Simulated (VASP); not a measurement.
Here is a VASP 6.6.1 calculation.

The input INCAR:

```
SYSTEM = W3S
  ALGO = Fast
  DIPOL = 0.5 0.5 0.363
  EDIFF = 1E-6
  EDIFFG = -0.025
  ENCUT = 520
  GGA = PE
  IBRION = 2
  IDIPOL = 3
  ISIF = 2
  ISMEAR = 0
  LASPH = .TRUE.
  LCHARG = .FALSE.
  LDIPOL = .TRUE.
  LREAL = .FALSE.
  LWAVE = .FALSE.
  NELM = 80
  NSW = 36
  PREC = Accurate
  SIGMA = 0.1
```

The input KPOINTS:

```
k-points
0
G
  10 10 1
  0 0 0
```

File POSCAR:

```
W3S
1.0
    2.7571643582      0.0000000000      0.0000000000
   -0.9190547861      2.5994794860      0.0000000000
    0.0000000000      0.0000000000     19.8562161274
W S
3 1
Selective dynamics
Direct
    0.5000000000      0.5000000000      0.2014482505  F F F
    0.0000000000      0.0000000000      0.3111437109  F F F
    0.5000000000      0.5000000000      0.4208362799  F F F
    0.5000000000      1.0000000000      0.5180671926  F F T
```

Potentials or basis: VASP PAW PBE potentials, release 64 (W_sv, S).

Command:

```sh
$ cat potpaw_PBE.64/W_sv/POTCAR potpaw_PBE.64/S/POTCAR > POTCAR
$ mpirun -np 1 vasp_std > vasp.out
```

(1) Estimate the energy gained by relaxing.

(2) Estimate the band gap on the k mesh.

Results:

(1) 0.2 meV/atom.

(2) zero (bands 24 and 25 overlap by 1.83 eV).

Caveat: spin-orbit coupling is left out, which moves the levels of the heavy elements.

Run time: the PBE relaxation behind this (4 atoms in its input) took 11 min on one MPI rank of virtual AMD Turin. The host was shared with other jobs, which can slow a run.
